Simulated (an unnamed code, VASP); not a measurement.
AlN in VASP and in the unnamed code

```
CELL_PARAMETERS angstrom
3.12109 0.00000 0.00000
-1.56054 2.70294 0.00000
0.00000 0.00000 17.50000
ATOMIC_POSITIONS crystal
Al 0.33333 0.66667 0.25714
Al 0.83333 0.66667 0.47257
N 0.66667 0.33333 0.25714
N 0.16667 0.33333 0.47257
```

Alike in both runs: task single point; functional PBE; dispersion D3(BJ); k mesh 9 × 9 × 1; occupations gaussian, width 0.05 eV; no spin polarisation.

```csv
,VASP,unnamed code
version,VASP 6.6.1,unnamed code
potentials or method,"VASP PAW PBE potentials, release 64 (Al, N), cutoff 520 eV","scalar-relativistic, plane waves, PAW"
valence electrons in the cell,16,16
```

The unnamed code gave:

* gap on the k mesh at the Fermi level (eV): 2.50
* least direct gap on the mesh (eV): 3.24
* rms of the force components (eV/Å): 0.069

Which values does VASP return?

gap on the k mesh at the Fermi level (eV): 2.50; least direct gap on the mesh (eV): 3.25; rms of the force components (eV/Å): 0.069.

How long it took:

|  | VASP | unnamed code |
| --- | --- | --- |
| wall time | not given | 6.5 s |
| run on | 1 core | 1 thread |
| processor | Intel Xeon Platinum 8488C (Sapphire Rapids) | Arm Neoverse V1 |
| launch command | `mpirun -np 1 vasp_std > vasp.out` | `dft run input.yaml --threads 1 --pin off --max-ram 3072MiB --backend cpu --events-out ev --progress --plain --runs-dir out` |

Each time is that of a single run on a host shared with other jobs, which can slow it. A run may also have computed things that aren't shown. The unnamed code was a development build.
